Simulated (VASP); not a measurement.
Input of a VASP 6.6.1 run:

Contents of INCAR:

```
ALGO = Normal
EDIFF = 1E-8
ENCUT = 580
GGA_COMPAT = F
ISIF = 2
ISMEAR = 0
KPAR = 4
LASPH = T
LCALCEPS = T
LCHARG = F
LMIXTAU = T
LREAL = F
LWAVE = F
METAGGA = R2SCAN
NELM = 120
PREC = Accurate
SIGMA = 0.01
```

Contents of KPOINTS:

```
k-points
0
Gamma
  6 6 6
```

File POSCAR:

```
BaZrO3
1.0
    4.2053549142      0.0000000000      0.0000000000
    0.0000000000      4.2053549142      0.0000000000
    0.0000000000      0.0000000000      4.1633013651
Ba Zr O
1 1 3
Direct
    0.0000000000      0.0000000000      0.0000000000
    0.5000000000      0.5000000000      0.5000000000
    0.5000000000      0.5000000000      0.0000000000
    0.5000000000      0.0000000000      0.5000000000
    0.0000000000      0.5000000000      0.5000000000
```

Potentials or basis: VASP PAW PBE potentials, release 64 (Ba_sv, Zr_sv, O).

Command:

```bash
$ cat potpaw_PBE.64/Ba_sv/POTCAR potpaw_PBE.64/Zr_sv/POTCAR potpaw_PBE.64/O/POTCAR > POTCAR
$ mpirun -np 4 vasp_std > vasp.out
```

(1) Predict the electronic dielectric tensor (diagonal).

(2) Estimate the Born charges (mean of the diagonal).

(3) What does it give for the band gap on the k mesh?

Results:

(1) 4.48, 4.48, 4.50.

(2) Ba +2.68; Zr +6.01; O -2.91, -2.89 (each value once) e.

(3) 3.67 eV (least direct gap 3.90 eV).

Caveat: the cell differs from its parent crystal (uniaxial z strain -1.0%); spin-orbit coupling is left out, which moves the levels of the heavy elements.

Run time: the VASP run behind this (5 atoms in its input) took 31 min (wall time) on 4 MPI ranks of Intel Xeon Platinum 8375C (Ice Lake). The host was shared, so the time is rough.
